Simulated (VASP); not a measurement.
# ZnH8Cl2O4 in VASP: single point with PBE

Aim: the single point of ZnH8Cl2O4 with PBE.

All numbers are computed with VASP 6.6.1; they aren't measurements. Logs are shortened: lines on timing, memory, paths and dates and some standing lists are left out, and cuts for length are marked.

### Step 1. The cell of the first run

The cell holds a disordered packing, 15 atoms: a = 5.511 Å, b = 5.511 Å, c = 5.511 Å, α = 90.00°, β = 90.00°, γ = 90.00°.

### Step 2. Single point, PBE

INCAR

```
SYSTEM = ZnH8Cl2O4
PREC = Accurate
ENCUT = 520
EDIFF = 1E-6
ISMEAR = -1
SIGMA = 0.02
LREAL = .False.
LASPH = .True.
NELM = 120
ALGO = Normal
ISIF = 2
LWAVE = .False.
LCHARG = .False.
GGA = PE
NBANDS = 42
GGA_COMPAT = .False.
```

KPOINTS

```
regular mesh
0
Gamma
  1 1 1
  0 0 0
```

POSCAR

```
ZnH8Cl2O4
1.0
    5.5112720000      0.0000000000      0.0000000000
    0.0000000000      5.5112720000      0.0000000000
    0.0000000000      0.0000000000      5.5112720000
O H Zn Cl
4 8 1 2
Direct
    0.0588430402      0.4270883382      0.4826834894
    0.3389961519      0.7467241682      0.5987546976
    0.6388361888      0.2306727013      0.7188358695
    0.8084884941      0.9008991028      0.3964239109
    0.2210016127      0.5647516581      0.5036042496
   -0.0905054223      0.4040990900      0.5827511326
    0.5022434022      0.7314463884      0.5346860035
    0.3305044643      0.7953699255      0.8027547905
    0.5138196772      0.2299469161      0.6048875831
    0.7168399600      0.0892534428      0.6584868248
    0.9590163577      0.8198651781      0.4563374843
    0.7627277333      0.7769531244      0.2867214683
    0.2325778876      0.2539522637      1.2225852761
    0.5672919065      0.4424386965      0.1717389379
    0.0862051447      1.0074625241     -0.0932271171
```

Potentials or basis: VASP PAW PBE potentials, release 64 (O, H, Zn, Cl).

Command:

```console
> cat potpaw_PBE.64/O/POTCAR potpaw_PBE.64/H/POTCAR potpaw_PBE.64/Zn/POTCAR potpaw_PBE.64/Cl/POTCAR > POTCAR
> mpirun -np 1 vasp_gam > vasp.out
```

OUTCAR:

```text
SYSTEM = ZnH8Cl2O4
   PREC = Accurate
   ENCUT = 520
   EDIFF = 1E-6
   ISMEAR = -1
   LREAL = .False.
   LASPH = .True.
   NELM = 120
   ISIF = 2
   GGA = PE

 ion  position               nearest neighbor table
   1  0.059  0.427  0.483-   6 1.00   5 1.18  13 1.97
   2  0.339  0.747  0.599-   7 0.97   8 1.16   5 1.31
   3  0.639  0.231  0.719-   9 0.93  10 0.95
   4  0.808  0.901  0.396-  12 0.95  11 1.00
   5  0.221  0.565  0.504-   1 1.18   2 1.31
   6  0.909  0.404  0.583-   1 1.00
   7  0.502  0.731  0.535-   2 0.97
   8  0.331  0.795  0.803-   2 1.16
   9  0.514  0.230  0.605-   3 0.93
  10  0.717  0.089  0.658-   3 0.95
  11  0.959  0.820  0.456-   4 1.00
  12  0.763  0.777  0.287-   4 0.95
  13  0.233  0.254  0.223-   1 1.97  14 2.14  15 2.35
  14  0.567  0.442  0.172-  13 2.14
  15  0.086  0.007  0.907-  13 2.35

  LATTYP: Found a simple cubic cell.
 ALAT       =     5.5112720000

  Lattice vectors:

 A1 = (   5.5112720000,   0.0000000000,   0.0000000000)
 A2 = (   0.0000000000,   5.5112720000,   0.0000000000)
 A3 = (   0.0000000000,   0.0000000000,   5.5112720000)

Analysis of symmetry for initial positions (statically):
=====================================================================
 Subroutine PRICEL returns:
 Original cell was already a primitive cell.

 Routine SETGRP: Setting up the symmetry group for a
 simple cubic supercell.

 Subroutine GETGRP returns: Found  1 space group operations
 (whereof  1 operations were pure point group operations)
 out of a pool of 48 trial point group operations.

The static configuration has the point symmetry C_1 .

Analysis of symmetry for dynamics (positions and initial velocities):
=====================================================================
 Subroutine PRICEL returns:
 Original cell was already a primitive cell.

 Routine SETGRP: Setting up the symmetry group for a
 simple cubic supercell.

 Subroutine GETGRP returns: Found  1 space group operations
 (whereof  1 operations were pure point group operations)
 out of a pool of 48 trial point group operations.

The dynamic configuration has the point symmetry C_1 .

 Subroutine INISYM returns: Found  1 space group operations
 (whereof  1 operations are pure point group operations),
 and found     1 'primitive' translations

----------------------------------------------------------------------------------------

                                     Primitive cell

  volume of cell :     167.4000

  direct lattice vectors                    reciprocal lattice vectors
     5.511272000  0.000000000  0.000000000     0.181446316  0.000000000  0.000000000
     0.000000000  5.511272000  0.000000000     0.000000000  0.181446316  0.000000000
     0.000000000  0.000000000  5.511272000     0.000000000  0.000000000  0.181446316

  length of vectors
     5.511272000  5.511272000  5.511272000     0.181446316  0.181446316  0.181446316

  position of ions in fractional coordinates (direct lattice)
     0.058843040  0.427088338  0.482683489
     0.338996152  0.746724168  0.598754698
     0.638836189  0.230672701  0.718835869
     0.808488494  0.900899103  0.396423911
     0.221001613  0.564751658  0.503604250
     0.909494578  0.404099090  0.582751133
     0.502243402  0.731446388  0.534686003
     0.330504464  0.795369925  0.802754791
     0.513819677  0.229946916  0.604887583
     0.716839960  0.089253443  0.658486825
     0.959016358  0.819865178  0.456337484
     0.762727733  0.776953124  0.286721468
     0.232577888  0.253952264  0.222585276
     0.567291907  0.442438696  0.171738938
     0.086205145  0.007462524  0.906772883

  ion indices of the primitive-cell ions
   primitive index   ion index
                 1           1
                 2           2
                 3           3
                 4           4
                 5           5
                 6           6
                 7           7
                 8           8
                 9           9
                10          10
                11          11
                12          12
                13          13
                14          14
                15          15

----------------------------------------------------------------------------------------

 KPOINTS: regular mesh

Automatic generation of k-mesh.
 Grid dimensions read from file:
 generate k-points for:    1    1    1

 Generating k-lattice:

  Cartesian coordinates                     Fractional coordinates (reciprocal lattice)
     0.181446316  0.000000000  0.000000000     1.000000000  0.000000000  0.000000000
     0.000000000  0.181446316  0.000000000     0.000000000  1.000000000  0.000000000
     0.000000000  0.000000000  0.181446316     0.000000000  0.000000000  1.000000000

  Length of vectors
     0.181446316  0.181446316  0.181446316

  Shift w.r.t. Gamma in fractional coordinates (k-lattice)
     0.000000000  0.000000000  0.000000000

 Subroutine IBZKPT returns following result:
 ===========================================

 Found      1 irreducible k-points:

 Following reciprocal coordinates:
            Coordinates               Weight
  0.000000  0.000000  0.000000      1.000000
   k-points           NKPTS =      1   k-points in BZ     NKDIM =      1   number of bands    NBANDS=     42
   number of dos      NEDOS =    301   number of ions     NIONS =     15
   total plane-waves  NPLWV =  74088
   dimension x,y,z NGX =    42 NGY =   42 NGZ =   42
   dimension x,y,z NGXF=    84 NGYF=   84 NGZF=   84
   ions per type =               4   8   1   2
   NGX,Y,Z   is equivalent  to a cutoff of  12.67, 12.67, 12.67 a.u.
   NGXF,Y,Z  is equivalent  to a cutoff of  25.34, 25.34, 25.34 a.u.
 SYSTEM =  ZnH8Cl2O4
   PREC   = accura    normal or accurate (medium, high low for compatibility)
   ISTART =      0    job   : 0-new  1-cont  2-samecut
   ICHARG =      2    charge: 1-file 2-atom 10-const
   ISPIN  =      1    spin polarized calculation?
   LNONCOLLINEAR =      F non collinear calculations
   LSORBIT =      F    spin-orbit coupling
   LASPH  =      T    aspherical Exc in radial PAW
   ENCUT  =  520.0 eV  38.22 Ry    6.18 a.u.  10.25 10.25 10.25*2*pi/ulx,y,z
   NELM   =    120;   NELMIN=  2; NELMDL= -5     # of ELM steps
   EDIFF  = 0.1E-05   stopping-criterion for ELM
   LREAL  =      F    real-space projection
   EDIFFG = 0.1E-04   stopping-criterion for IOM
   NSW    =      0    number of steps for IOM
   IBRION =     -1    ionic relax: 0-MD 1-quasi-New 2-CG
   NFREE  =      0    steps in history (QN), initial steepest desc. (CG)
   ISIF   =      2    stress and relaxation
   ISYM   =      2    0-nonsym 1-usesym 2-fastsym
   POTIM  = 0.5000    time-step for ionic-motion
   TEBEG  =    0.0;   TEEND  =   0.0 temperature during run
   PSTRESS=    0.0 pullay stress
   NELECT =      58.0000    total number of electrons
   NUPDOWN=      -1.0000    fix difference up-down
   EMIN   =  10.00;   EMAX   =-10.00  energy-range for DOS
   EFERMI =   0.00;   METHOD = LEGACY
   ISMEAR =    -1;   SIGMA  =   0.02  broadening in eV -4-tet -1-fermi 0-gaus
   EFERMI_NEDOS =   21; number of points for ismear=-14 and -15
   IALGO  =     38    algorithm
   IMIX   =      4    mixing-type and parameters
     AMIX     =   0.40;   BMIX     =  1.00
     AMIX_MAG =   1.60;   BMIX_MAG =  1.00
  volume/ion in A,a.u.               =      11.16        75.31
  Fermi-wavevector in a.u.,A,eV,Ry     =   1.149827  2.172857 17.988276  1.322101
  Thomas-Fermi vector in A             =   2.286494
   LORBIT       =      0    0 simple, 1 ext, 2 COOP (PROOUT), +10 PAW based schemes
   GGA     = PE    functional components
   LHFCALC =     F    Hartree Fock is set to
   AEXX    =    0.0000 exact exchange contribution
   IVDW    =     0    specifies the selected vdW correction
   LEPSILON=     F    determine dielectric tensor
   LRPA    =     F    only Hartree local field effects (RPA)
 non-spin polarized calculation
  energy-cutoff  :      520.00
  volume of cell :      167.40
 maximum number of plane-waves:      2277
 NGX is ok and might be reduce to    42

 number of electron      58.0000002 magnetization

 Free energy of the ion-electron system (eV)
  ---------------------------------------------------
  ext. energy  EPLUGINS =         0.00000000
  ---------------------------------------------------
  free energy    TOTEN  =       -63.45928409 eV

  energy without entropy =      -63.45928409  energy(sigma->0) =      -63.45928409

 E-fermi :  -0.7088     XC(G=0):  -8.1121

 val. band max:       -1.2884427191   @ k =   0.0000   0.0000   0.0000
 cond. band min:       1.9830399956   @ k =   0.0000   0.0000   0.0000
 fundamental gap:      3.2714827147
 Fermi energy:        -0.7087625851

 k-point     1 :       0.0000    0.0000    0.0000
  band No.  band energies     occupation
      1     -21.0785      2.00000
      2     -20.5943      2.00000
      3     -20.4588      2.00000
      4     -19.4570      2.00000
      5     -14.6161      2.00000
      6     -14.4573      2.00000
[... 33 lines left out ...]
     40       9.5179      0.00000
     41       9.8638      0.00000
 [bands above 41 left out]

------------------------ aborting loop because EDIFF is reached ----------------------------------------

  FORCE on cell =-STRESS in cart. coord.  units (eV):
  Direction    XX          YY          ZZ          XY          YZ          ZX
  --------------------------------------------------------------------------------------
  -------------------------------------------------------------------------------------
  Total        3.6810923      4.4010040      2.0400206     -1.7424563      0.9993420      1.0811199
  in kB       35.2315502     42.1217894     19.5249350    -16.6769624      9.5646522     10.3473449
  external PRESSURE =      32.2927582 kB  Pullay stress =       0.0000000 kB

 VOLUME and BASIS-vectors are now :
 -----------------------------------------------------------------------------
  energy-cutoff  :      520.00
  volume of cell :      167.40
      direct lattice vectors                 reciprocal lattice vectors
     5.511272000  0.000000000  0.000000000     0.181446316  0.000000000  0.000000000
     0.000000000  5.511272000  0.000000000     0.000000000  0.181446316  0.000000000
     0.000000000  0.000000000  5.511272000     0.000000000  0.000000000  0.181446316

 POSITION                                       TOTAL-FORCE (eV/Angst)
 -----------------------------------------------------------------------------------
      0.32430      2.35380      2.66020         1.493717     -0.098790     -1.491746
      1.86830      4.11540      3.29990         0.226956      0.106446      1.643830
      3.52080      1.27130      3.96170         1.127520      0.723847      1.295543
      4.45580      4.96510      2.18480         1.395516      0.157596      1.339436
      1.21800      3.11250      2.77550        -1.817131     -0.088598      1.948188
      5.01247      2.22710      3.21170         0.459893     -0.224420     -0.183421
      2.76800      4.03120      2.94680         0.676743      0.158961      0.186948
      1.82150      4.38350      4.42420        -0.353145     -0.397369     -3.149799
      2.83180      1.26730      3.33370        -2.087546      0.662256     -1.293046
      3.95070      0.49190      3.62910         1.195043     -1.279992     -0.249788
      5.28540      4.51850      2.51500        -0.480834      0.665771      0.049182
      4.20360      4.28200      1.58020        -0.877000     -0.962035     -1.487815
      1.28180      1.39960      1.22673        -1.482691     -0.676667     -0.822154
      3.12650      2.43840      0.94650        -0.068316      0.442634      0.318644
      0.47510      0.04113      4.99747         0.591274      0.810361      1.895998
 -----------------------------------------------------------------------------------
    total drift:                                0.000230     -0.001645      0.000592

  FREE ENERGIE OF THE ION-ELECTRON SYSTEM (eV)
  ---------------------------------------------------
  free  energy   TOTEN  =       -63.4592840876 eV

  energy  without entropy=      -63.4592840876  energy(sigma->0) =      -63.45928409
```

Wall time 16 s (1 thread of Intel Xeon (Emerald Rapids), shared host); peak memory 0.24 GiB.

What came out:

| Property | Result |
| --- | --- |
| Free energy | -63.4593 eV |
| Pressure | 3.2 GPa |
| Largest force | 3.194 eV/Å |

Forces in eV/Å, atoms in the order of the input:
```
O    1.494 -0.099 -1.492
O    0.227  0.106  1.644
O    1.128  0.724  1.296
O    1.396  0.158  1.339
H   -1.817 -0.089  1.948
H    0.460 -0.224 -0.183
H    0.677  0.159  0.187
H   -0.353 -0.397 -3.150
H   -2.088  0.662 -1.293
H    1.195 -1.280 -0.250
H   -0.481  0.666  0.049
H   -0.877 -0.962 -1.488
Zn  -1.483 -0.677 -0.822
Cl  -0.068  0.443  0.319
Cl   0.591  0.810  1.896
```

Caveat: the k points lie up to 1.14 Å⁻¹ apart, too coarse for converged energies, forces and pressures.
